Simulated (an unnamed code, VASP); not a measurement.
# One calculation of PtSO, two programs

```
Pt O S
1.0
     3.34291    0.00000    0.00000
    -1.67146    2.83715    0.00000
     0.00000    0.00000   29.10783
Pt O S
1 1 1
Direct
  0.00043 0.00087 0.31194
  0.33518 0.67035 0.34572
  0.66439 0.32878 0.26992
```

Change from the starting cell: uniaxial_y strain -2.0%.

Alike in both runs: task single point; functional PBE; k mesh 12 × 12 × 1; occupations fermi-dirac, width 0.02 eV; no spin polarisation.

|  | VASP | unnamed code |
| --- | --- | --- |
| version | VASP 6.6.1 | unnamed code |
| potentials or method | VASP PAW PBE potentials, release 64 (Pt, O, S) | plane waves, PAW |
| plane-wave cutoff (eV) | 520 | 420 |
| valence electrons in the cell | 22 | 30 |

```tsv
	VASP	unnamed code	unnamed code less VASP
gap on the k mesh at the Fermi level (eV)	1.26	1.27	+0.019
rms of the force components (eV/Å)	0.134	0.134	-0.0003
```

Atom by atom the forces differ by 0.016 eV/Å (rms over components). VASP's potentials hold 22 valence electrons a cell and the unnamed code's 30, so a difference there can come from the potentials and not from the codes. The unnamed code's warnings: xc potential rough in thin density.

Neither program's run includes spin-orbit coupling.

How long it took:

- unnamed code: 7.5 s of wall time on 4 threads of an Arm Neoverse V2, started by `dft run input.yaml --threads 4 --pin off --max-ram 5529MiB --backend cpu --events-out ev --progress --plain --runs-dir out`.

Each run was timed once on a shared host, so it is rough. A time includes anything else that the run computed. The unnamed code was a development build.
